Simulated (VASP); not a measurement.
# SnO2 (P6_3/mmc) in VASP: notebook, part 2 of 2

VASP 6.6.1. The steps go on from the part before.

## 4. Single point, PBE+D3(BJ) (16.00 Å³/atom)

The input, INCAR:

```
SYSTEM = SnO2
ALGO = Normal ; EDIFF = 1E-7
ENCUT = 520 ; GGA = PE
ISIF = 2 ; ISMEAR = 0
IVDW = 12 ; LASPH = .TRUE.
LCHARG = .TRUE. ; LELF = .TRUE.
LREAL = .FALSE. ; LVHAR = .TRUE.
LWAVE = .FALSE. ; NBANDS = 35
NELM = 80 ; PREC = Accurate
SIGMA = 0.05
```

The input, KPOINTS:

```
k-points
0
G
  12 12 4
  0 0 0
```

The input, POSCAR:

```
SnO2
1.0
    3.1676890991      0.0000000000      0.0000000000
   -1.5838445495      2.7432992311      0.0000000000
    0.0000000000      0.0000000000     11.0438312750
Sn O
2 4
Direct
    0.0000000000      0.0000000000      0.5000000000
    0.0000000000      0.0000000000      0.0000000000
    0.6666666667      0.3333333333      0.4017901367
    0.6666666667      0.3333333333      0.0982098633
    0.3333333333      0.6666666667      0.5982098633
    0.3333333333      0.6666666667      0.9017901367
```

Potentials or basis: VASP PAW PBE potentials, release 64 (Sn_d, O).

On the command line:

```sh
$ cat potpaw_PBE.64/Sn_d/POTCAR potpaw_PBE.64/O/POTCAR > POTCAR
$ mpirun -np 1 vasp_std > vasp.out
```

OUTCAR:

```text
SYSTEM = SnO2
   EDIFF = 1E-7
   ENCUT = 520
   GGA = PE
   ISIF = 2
   ISMEAR = 0
   IVDW = 12
   LASPH = .TRUE.
   LREAL = .FALSE.
   NELM = 80
   PREC = Accurate
 IVDW          = 12

 ion  position               nearest neighbor table
   1  0.000  0.000  0.500-   3 2.13   5 2.13   5 2.13   3 2.13   3 2.13   5 2.13
   2  0.000  0.000  0.000-   4 2.13   6 2.13   6 2.13   4 2.13   4 2.13   6 2.13
   3  0.667  0.333  0.402-   1 2.13   1 2.13   1 2.13
   4  0.667  0.333  0.098-   2 2.13   2 2.13   2 2.13
   5  0.333  0.667  0.598-   1 2.13   1 2.13   1 2.13
   6  0.333  0.667  0.902-   2 2.13   2 2.13   2 2.13

  LATTYP: Found a hexagonal cell.
 ALAT       =     3.1676890991
 C/A-ratio  =     3.4864000000

  Lattice vectors:

 A1 = (   3.1676890991,   0.0000000000,   0.0000000000)
 A2 = (  -1.5838445495,   2.7432992311,   0.0000000000)
 A3 = (   0.0000000000,   0.0000000000,  11.0438312750)

Analysis of symmetry for initial positions (statically):
=====================================================================
 Subroutine PRICEL returns:
 Original cell was already a primitive cell.

 Routine SETGRP: Setting up the symmetry group for a
 hexagonal supercell.

 Subroutine GETGRP returns: Found 24 space group operations
 (whereof 12 operations were pure point group operations)
 out of a pool of 24 trial point group operations.

The static configuration has the point symmetry D_3d.
 The point group associated with its full space group is D_6h.

Analysis of symmetry for dynamics (positions and initial velocities):
=====================================================================
 Subroutine PRICEL returns:
 Original cell was already a primitive cell.

 Routine SETGRP: Setting up the symmetry group for a
 hexagonal supercell.

[... 131 lines left out ...]
   IMIX   =      4    mixing-type and parameters
     AMIX     =   0.40;   BMIX     =  1.00
     AMIX_MAG =   1.60;   BMIX_MAG =  1.00
  volume/ion in A,a.u.               =      16.00       107.94
  Fermi-wavevector in a.u.,A,eV,Ry     =   1.334640  2.522104 24.235565  1.781264
  Thomas-Fermi vector in A             =   2.463406
   LORBIT       =      0    0 simple, 1 ext, 2 COOP (PROOUT), +10 PAW based schemes
   GGA     = PE    functional components
   LHFCALC =     F    Hartree Fock is set to
   AEXX    =    0.0000 exact exchange contribution
   IVDW    =    12    specifies the selected vdW correction
   LEPSILON=     F    determine dielectric tensor
   LRPA    =     F    only Hartree local field effects (RPA)
 non-spin polarized calculation
 Gauss-broadening in eV      SIGMA  =   0.05
  energy-cutoff  :      520.00
  volume of cell :       95.97
 maximum number of plane-waves:      2610
 NGX is ok and might be reduce to    24

 number of electron      52.0000009 magnetization

 Free energy of the ion-electron system (eV)
  ---------------------------------------------------
  ext. energy  EPLUGINS =         0.00000000
  ---------------------------------------------------
  free energy    TOTEN  =       -36.22734428 eV

  energy without entropy =      -36.22734428  energy(sigma->0) =      -36.22734428

 E-fermi :   2.3299     XC(G=0):  -9.2797

 val. band max:        2.0439964185   @ k =   0.2500   0.1667   0.0000
 cond. band min:       4.4249788879   @ k =   0.0000   0.0000   0.0000
 fundamental gap:      2.3809824694
 Fermi energy:         2.3299295500

 k-point     1 :       0.0000    0.0000    0.0000
  band No.  band energies     occupation
      1     -17.8438      2.00000
      2     -17.8433      2.00000
      3     -17.7037      2.00000
      4     -17.7037      2.00000
      5     -17.7037      2.00000
      6     -17.7037      2.00000
[... 901 lines left out ...]
     34      13.7401      0.00000
     35      14.3989      0.00000

 [... further k-points ...]

------------------------ aborting loop because EDIFF is reached ----------------------------------------

 Edisp (eV)   -0.94818

 E8    (eV) :    -0.3707

  FORCE on cell =-STRESS in cart. coord.  units (eV):
  Direction    XX          YY          ZZ          XY          YZ          ZX
  --------------------------------------------------------------------------------------
  -------------------------------------------------------------------------------------
  Total       1.18522     1.18522    -3.15559     0.00000     0.00000     0.00000
  in kB      19.78675    19.78675   -52.68128     0.00000     0.00000     0.00000
  external pressure =       -4.37 kB  Pullay stress =        0.00 kB

 VOLUME and BASIS-vectors are now :
 -----------------------------------------------------------------------------
  energy-cutoff  :      520.00
  volume of cell :       95.97
      direct lattice vectors                 reciprocal lattice vectors
     3.167689099  0.000000000  0.000000000     0.315687547  0.182262290  0.000000000
    -1.583844549  2.743299231  0.000000000     0.000000000  0.364524580  0.000000000
     0.000000000  0.000000000 11.043831275     0.000000000  0.000000000  0.090548287

 POSITION                                       TOTAL-FORCE (eV/Angst)
 -----------------------------------------------------------------------------------
      0.00000      0.00000      5.52192        -0.000000     -0.000000      0.000000
      0.00000      0.00000      0.00000        -0.000000     -0.000000      0.000000
      1.58384      0.91443      4.43730         0.000000     -0.000000      0.588371
      1.58384      0.91443      1.08461         0.000000      0.000000     -0.588371
     -0.00000      1.82887      6.60653        -0.000000      0.000000     -0.588371
     -0.00000      1.82887      9.95922        -0.000000     -0.000000      0.588371
 -----------------------------------------------------------------------------------
    total drift:                               -0.000000      0.000000      0.000000

  FREE ENERGIE OF THE ION-ELECTRON SYSTEM (eV)
  ---------------------------------------------------
  free  energy   TOTEN  =       -37.1755280604 eV

  energy  without entropy=      -37.1755280604  energy(sigma->0) =      -37.17552806
```

OSZICAR:

```text
N       E                     dE             d eps       ncg     rms          rms(c)
DAV:   1     0.646710181382E+03    0.64671E+03   -0.25623E+04  4349   0.211E+03
DAV:   2     0.647614398447E+02   -0.58195E+03   -0.54662E+03  4406   0.593E+02
DAV:   3    -0.363169220175E+02   -0.10108E+03   -0.99203E+02  4457   0.208E+02
DAV:   4    -0.417417137415E+02   -0.54248E+01   -0.53879E+01  4902   0.539E+01
DAV:   5    -0.418906288869E+02   -0.14892E+00   -0.14872E+00  5084   0.916E+00    0.148E+01
DAV:   6    -0.361733876217E+02    0.57172E+01   -0.16954E+01  6173   0.641E+01    0.628E+00
DAV:   7    -0.362637442178E+02   -0.90357E-01   -0.21538E+00  4333   0.861E+00    0.314E+00
DAV:   8    -0.362326089203E+02    0.31135E-01   -0.17559E-01  6119   0.351E+00    0.101E+00
DAV:   9    -0.362260897809E+02    0.65191E-02   -0.29424E-02  6485   0.249E+00    0.140E-01
DAV:  10    -0.362272793113E+02   -0.11895E-02   -0.54072E-03  5199   0.759E-01    0.750E-02
DAV:  11    -0.362273299806E+02   -0.50669E-04   -0.63813E-04  6368   0.303E-01    0.250E-02
DAV:  12    -0.362273457024E+02   -0.15722E-04   -0.59581E-05  4789   0.658E-02    0.127E-02
DAV:  13    -0.362273445939E+02    0.11085E-05   -0.88550E-06  5892   0.221E-02    0.191E-03
DAV:  14    -0.362273443661E+02    0.22778E-06   -0.65165E-07  4849   0.643E-03    0.961E-04
DAV:  15    -0.362273442825E+02    0.83659E-07   -0.40383E-08  3320   0.199E-03
   1 F= -.37175528E+02 E0= -.37175528E+02  d E =-.475150E-17
```

It took 4.8 min on 1 thread of Oxide Virtual Turin-like, shared host; peak memory 0.27 GiB.

What came out:

| Item | Value |
| --- | --- |
| Free energy | -37.1755 eV |
| Pressure | -0.4 GPa |
| Largest force | 0.588 eV/Å |
| Band gap on the k mesh | 2.38 eV (least direct gap 2.72 eV) |
| Dispersion energy per atom | -0.158 eV |

Forces on the atoms (eV/Å):
```
Sn   0.000  0.000  0.000
Sn   0.000  0.000  0.000
O    0.000  0.000  0.588
O    0.000  0.000 -0.588
O    0.000  0.000 -0.588
O    0.000  0.000  0.588
```

Caveat: the stress differs along the axes, from -5 to 2 GPa; spin-orbit coupling is left out, which moves the levels of the heavy elements. A k mesh can miss the band edges.

## 5. The runs side by side

```csv
cell,gap on the mesh (eV),pressure (GPa),largest force (eV/Å)
"a = 3.297, b = 3.297, c = 10.193 Å, angles 90.0, 90.0, 120.0°, 6 atoms",1.52,-6.3,0.27
"a = 3.210, b = 3.210, c = 10.753 Å, angles 90.0, 90.0, 120.0°, 6 atoms",2.12,-2.4,0.46
"a = 3.168, b = 3.168, c = 11.044 Å, angles 90.0, 90.0, 120.0°, 6 atoms",2.38,-0.4,0.59
```

Alike in all rows: task single point; level PBE+D3(BJ); potentials or basis VASP PAW PBE potentials, release 64 (Sn_d, O); no spin polarisation; k mesh 12 × 12 × 4; cutoff (eV) 520; smearing gaussian 0.05 eV.

Caveats: spin-orbit coupling is left out, which moves the levels of the heavy elements; the stress differs along the axes, from -9 to -2 GPa (at least some runs); the stress differs along the axes, from -5 to 2 GPa (at least some runs).

Absolute energies hang on the potentials; compare differences alone.
